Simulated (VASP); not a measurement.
Input of a VASP 6.6.1 run:

INCAR

```
SYSTEM = RuBrCl4
ALGO = Normal ; EDIFF = 1E-7
ENCUT = 520 ; GGA = PE
ISIF = 2 ; ISMEAR = 0
ISPIN = 2 ; LASPH = .True.
LCHARG = .True. ; LELF = .True.
LMAXMIX = 4 ; LORBIT = 11
LREAL = .False. ; LVHAR = .True.
LWAVE = .False. ; MAGMOM = 1 0 0 0 0 0
NBANDS = 38 ; NELM = 150
PREC = Accurate ; SIGMA = 0.1
```

KPOINTS

```
k-points
0
Gamma
  4 4 4
  0 0 0
```

Contents of POSCAR:

```
RuBrCl4
1.0
    5.9681175525      0.0000000000      0.0000000000
    0.0000000000      5.9681175525      0.0000000000
    0.0000000000      0.0000000000      5.9681175525
Ru Br Cl
1 1 4
Direct
    0.0000000000      0.0000000000      0.0000000000
    0.5000000000      0.5000000000      0.5000000000
    0.2111962263      0.2111962263      0.2111962263
    0.2111962263      0.7888037737      0.7888037737
    0.7888037737      0.7888037737      0.2111962263
    0.7888037737      0.2111962263      0.7888037737
```

Potentials or basis: VASP PAW PBE potentials, release 64 (Ru_pv, Br, Cl).

Launch:

```sh
$ cat potpaw_PBE.64/Ru_pv/POTCAR potpaw_PBE.64/Br/POTCAR potpaw_PBE.64/Cl/POTCAR > POTCAR
$ mpirun -np 1 vasp_std > vasp.out
```

(1) What does it give for the largest force?

(2) Predict the band gap on the k mesh.

Results:

(1) 0.004 eV/Å.

(2) zero (filled and empty bands overlap).

Time and hardware: the PBE single point behind this (6 atoms in its input) took 1.9 min of wall time on one MPI rank of Intel Xeon 6975P-C (Granite Rapids). The host was shared, so the time is rough.
